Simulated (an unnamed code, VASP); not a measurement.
# BaO: VASP beside the unnamed code

```
Ba O
1.0
     0.00000    2.75000    2.75000
     2.75000    0.00000    2.75000
     2.75000    2.75000    0.00000
Ba O
1 1
Direct
  0.00000 0.00000 0.00000
  0.50000 0.50000 0.50000
```

Alike in both runs: task single point; functional PBE; k mesh 8 × 8 × 8; occupations fermi-dirac, width 0.05 eV; no spin polarisation.

```csv
,VASP,unnamed code
version,VASP 6.6.1,unnamed code
potentials or method,"VASP PAW PBE potentials, release 64 (Ba_sv, O), cutoff 600 eV","all-electron LAPW, scalar-relativistic"
```

```tsv
	VASP	unnamed code	unnamed code less VASP
gap on the k mesh at the Fermi level (eV)	1.90	1.97	+0.068
least direct gap on the mesh (eV)	1.90	1.97	+0.068
pressure (GPa)	4.8	3.0	-1.78
```

The unnamed code ran all-electron here, and VASP with PAW potentials.

Spin-orbit coupling is off throughout.

Time and hardware:

- unnamed code: 6.1 s of wall time on 1 thread of an Arm Neoverse V1, started by `dft run input.yaml --threads 1 --pin off --max-ram 3072MiB --backend cpu --events-out ev --progress --plain --runs-dir out`.

Each time is that of a single run on a shared host, so it is rough. A run may also have computed things that aren't shown. The unnamed code was a development build. These times show the scale of the cost.
